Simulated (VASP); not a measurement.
Set up this calculation in VASP 6.6.1, as the native input.

| Property | Result |
| --- | --- |
| Task | single point |
| Functional | PBE |
| Potentials or basis | VASP PAW PBE potentials, release 64 (Sc_sv, Pb_d, F) |
| Cutoff | 520 eV |
| k mesh | 6 × 6 × 4 |
| Occupations | gaussian, width 0.1 eV |
| Spin | no spin polarisation |
| Dipole correction | no |
| Further INCAR settings | ALGO = Normal; EDIFF = 1e-06; NBANDS = 45 |

The structure of Sc4PbF2 lies in POSCAR:

```
Sc4PbF2
1.0
    5.5843459800      0.0000000000      0.0000000000
   -2.7921729900      4.8361854800      0.0000000000
    0.0000000000      0.0000000000      5.3067180600
Sc Pb F
4 1 2
Direct
    0.5000000000      0.0000000000      0.0000000000
    0.0000000000      0.5000000000      0.0000000000
    0.5000000000      0.5000000000      0.0000000000
    0.0000000000      0.0000000000      0.5000000000
    0.0000000000      0.0000000000      0.0000000000
    0.3333333300      0.6666666700      0.0000000000
    0.6666666700      0.3333333300      0.0000000000
```

The cell was generated, and may not be a known phase.

These files were run (other wordings do the same):

INCAR

```
  PREC = Accurate
  ENCUT = 520
  EDIFF = 1E-6
  ISMEAR = 0
  SIGMA = 0.1
  LREAL = False
  LASPH = True
  NELM = 100
  ALGO = Normal
  ISIF = 2
  LWAVE = False
  LCHARG = True
  GGA = PE
  LELF = True
  LVHAR = True
  NBANDS = 45
```

KPOINTS

```
Automatic mesh
0
Gamma
  6 6 4
```

Potentials or basis: VASP PAW PBE potentials, release 64 (Sc_sv, Pb_d, F).

The run is started by

```bash
$ cat potpaw_PBE.64/Sc_sv/POTCAR potpaw_PBE.64/Pb_d/POTCAR potpaw_PBE.64/F/POTCAR > POTCAR
$ mpirun -np 1 vasp_std > vasp.out
```

Results of the run:

* Pressure: 71.1 GPa
* Band gap on the k mesh: zero (bands 36 and 37 overlap by 1.06 eV)

Caveat: the stress differs along the axes, from 5 to 104 GPa; spin-orbit coupling is left out, which moves the levels of the heavy elements.

It took 91 s on 1 thread of Intel(R) Xeon(R) Platinum 8559C (Emerald Rapids), on a shared host, peak memory 0.31 GiB.
